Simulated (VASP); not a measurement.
Write the native input for VASP 6.6.1 that does the following.

- Task: relaxation of cell and atoms
- Functional: PBE
- Potentials or basis: VASP PAW PBE potentials, release 64 (Ta_sv_GW, F)
- Cutoff: 700 eV
- k mesh: 6 × 6 × 2
- Occupations: gaussian, width 0.2 eV
- Spin: no spin polarisation
- Dipole correction: no
- Further INCAR settings: ALGO = Normal; EDIFF = 1e-07; IBRION = 2; EDIFFG = -0.08; NSW = 36; ISIF = 3

The structure of Ta2F lies in POSCAR:

```
Ta2F
1.0
    2.8500000000      0.0000000000      0.0000000000
   -1.4250000000      2.4681724000      0.0000000000
    0.0000000000      0.0000000000     12.2000000000
Ta F
4 2
Direct
    0.0000000000      0.0000000000      0.2950000000
    0.0000000000      0.0000000000      0.7050000000
    0.3333333300      0.6666666700      0.0980000000
    0.6666666700      0.3333333300      0.9020000000
    0.6666666700      0.3333333300      0.4100000000
    0.3333333300      0.6666666700      0.5900000000
```

The input as run:

INCAR

```
PREC = Accurate
ENCUT = 700
EDIFF = 1E-7
ISMEAR = 0
SIGMA = 0.2
LREAL = F
LASPH = T
NELM = 120
ALGO = Normal
ISIF = 3
LWAVE = F
LCHARG = F
GGA = PE
IBRION = 2
NSW = 36
EDIFFG = -0.08
GGA_COMPAT = F
NELMIN = 4
```

KPOINTS

```
Automatic mesh
0
Gamma
  6 6 2
```

Potentials or basis: VASP PAW PBE potentials, release 64 (Ta_sv_GW, F).

Launch:

```sh
$ cat potpaw_PBE.64/Ta_sv_GW/POTCAR potpaw_PBE.64/F/POTCAR > POTCAR
$ mpirun -np 1 vasp_std > vasp.out
```

Results of the run:

The relaxed volume is 15.99 Å³/atom. The relaxed cell is a = 2.909 Å, b = 2.909 Å, c = 13.088 Å, α = 90.00°, β = 90.00°, γ = 120.00°. The space group after relaxing (to 0.1 Å) is P-3m1 (No. 164) and the energy gained by relaxing is 105.4 meV/atom. The ionic steps are 15, the pressure after relaxing is 0.0 GPa and the largest force after relaxing is 0.073 eV/Å. The band gap on the k mesh is zero (bands 33 and 34 overlap by 0.30 eV).

Caveat: the k points lie up to 0.42 Å⁻¹ apart in the final cell; spin-orbit coupling is left out, which moves the levels of the heavy elements; the relaxation stopped at a loose force limit of 0.08 eV/Å, so its end isn't a converged minimum.

Run time: 33 min on 1 thread of AMD EPYC 7R43 64-Core Processor (Zen 3), with other jobs on the host, peak memory 0.42 GiB.
